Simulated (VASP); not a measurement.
# BP: single point with PBE

System: BP, a slab with vacuum.

```xyz
2
Lattice="3.2038 0.0000 0.0000 -1.6019 2.7745 0.0000 0.0000 0.0000 24.6000" Properties=species:S:1:pos:R:3 pbc="T T T"
B     0.0000    1.8497    8.2000
P     1.6019    0.9248    8.2000
```

* Program: VASP 6.6.1
* Task: single point
* Functional: PBE
* Potentials or basis: VASP PAW PBE potentials, release 64 (B, P)
* Cutoff: 420 eV
* k mesh: 6 × 6 × 1
* Occupations: gaussian, width 0.01 eV
* Spin: no spin polarisation
* Dipole correction: yes
* Further INCAR settings: ALGO = Normal; EDIFF = 1e-06; NBANDS = 11; NELMDL = -8

```json
{
  "Band gap on the k mesh": "0.88 eV"
}
```

Levels at points of the mesh, in eV from the valence-band top:
```csv
k point,band 2,band 3,band 4,band 5,band 6,band 7
"(0.00, 0.00, 0.00)",-4.18,-1.65,-1.65,3.75,4.68,4.68
"(0.50, 0.00, 0.00)",-8.35,-3.65,-1.06,1.46,2.87,7.86
```

Run time: 23 s on 1 thread of Intel(R) Xeon(R) Processor (Emerald Rapids), on a shared host, peak memory 0.28 GiB.
